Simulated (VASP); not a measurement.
Input of a VASP 6.6.1 run:

INCAR

```
SYSTEM = Ge2As
PREC = Accurate ; ENCUT = 500
EDIFF = 1E-6 ; ISMEAR = 0
SIGMA = 0.2 ; LREAL = .FALSE.
LASPH = .TRUE. ; NELM = 120
ALGO = Normal ; ISIF = 2
LWAVE = .FALSE. ; LCHARG = .TRUE.
GGA = PE ; LELF = .TRUE.
LVHAR = .TRUE. ; NBANDS = 24
GGA_COMPAT = .FALSE.
```

KPOINTS

```
regular mesh
0
G
  5 5 5
  0 0 0
```

Contents of POSCAR:

```
Ge2As
1.0
    2.5062609884      1.4469904563      2.6957365400
   -2.5062609884      1.4469904563      2.6957365400
    0.0000000000     -2.8939809126      2.6957365400
Ge As
2 1
Direct
    0.1668056328      0.1668056328      0.1668056328
    0.8331943672      0.8331943672      0.8331943672
    0.5000000000      0.5000000000      0.5000000000
```

Potentials or basis: VASP PAW PBE potentials, release 64 (Ge_d, As).

Run with:

```console
$ cat potpaw_PBE.64/Ge_d/POTCAR potpaw_PBE.64/As/POTCAR > POTCAR
$ mpirun -np 1 vasp_std > vasp.out
```

Predict the pressure.

0.0 GPa.

Predict the largest force.

0.016 eV/Å.

Forces in eV/Å, atoms in the order of the input:
```
Ge   0.000  0.000  0.016
Ge   0.000  0.000 -0.016
As   0.000  0.000  0.000
```

Caveat: an odd number of electrons without spin polarisation forces a metal; a magnetic or distorted state may lie lower.

Timing: the PBE single point behind this (3 atoms in its input) needed 14 s (wall time) on one MPI rank of Intel Xeon (Emerald Rapids). The host was shared with other jobs.
